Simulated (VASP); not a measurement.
Crystal: Si3B5.

```xyz
8
Lattice="4.5506 0.0219 -0.0155 0.0219 4.5320 -0.0263 -0.0155 -0.0263 4.4936" Properties=species:S:1:pos:R:3 pbc="T T T"
Si    2.2745    2.2393    4.5662
Si    2.2175    4.5333    2.1017
Si    4.5698    2.3153    2.2657
B     0.0318   -0.0263   -0.0470
B     0.9731    3.5452    3.4933
B     3.5926    1.0246    3.4424
B     3.5427    3.5161    0.9443
B     1.0263    0.9630    1.0405
```

- Program: VASP 6.6.1
- Task: relaxation of cell and atoms
- Functional: PBE
- Potentials or basis: VASP PAW PBE potentials, release 64 (Si, B)
- Cutoff: 600 eV
- k mesh: 6 × 6 × 6
- Occupations: gaussian, width 0.2 eV
- Spin: no spin polarisation

At the start: pressure 1.9 GPa; volume 11.58 Å³/atom.

Question: How do energy, volume and symmetry change on relaxing?

Answer: Over 13 steps the energy falls by 51.4 meV/atom; space group P1 (No. 1, to 0.1 Å) before, P-43m (No. 215, to 0.1 Å).

Step by step:
```tsv
step	energy change (eV)	largest force (eV/Å)	pressure (GPa)	volume (Å³)
1	0.0000	2.4753	1.85	92.67
2	-0.3256	0.6590	-2.32	94.46
3	-0.3482	0.5626	-1.85	94.03
4	-0.3904	0.2852	0.39	92.41
5	-0.3904	0.2766	0.47	92.36
6	-0.4021	0.1608	0.24	92.50
7	-0.4064	0.1627	0.02	92.64
8	-0.4094	0.0595	-0.09	92.71
9	-0.4095	0.0615	-0.11	92.72
10	-0.4102	0.0497	0.06	92.61
11	-0.4102	0.0498	0.08	92.60
12	-0.4107	0.0271	0.03	92.63
13	-0.4108	0.0240	-0.02	92.66
```

Final structure:
```xyz
8
Lattice="4.5253 0.0021 -0.0030 0.0021 4.5256 -0.0030 -0.0030 -0.0031 4.5247" Properties=species:S:1:pos:R:3 pbc="T T T"
Si    2.2604    2.2586    4.5204
Si    2.2616   -0.0004    2.2605
Si    4.5246    2.2641    2.2584
B     4.5232    4.5247   -0.0020
B     0.9901    3.5390    3.5329
B     3.5400    0.9878    3.5324
B     3.5359    3.5352    0.9853
B     0.9872    0.9915    0.9842
```

Caveat: an odd number of electrons without spin polarisation forces a metal; a magnetic or distorted state may lie lower.

The PBE cell relaxation behind this (8 atoms in its input) took 9.7 min of wall time on one MPI rank of Intel Xeon 6975P-C (Granite Rapids). The command was `mpirun -np 1 vasp_std > vasp.out`. The host was shared with other jobs, which can slow a run.
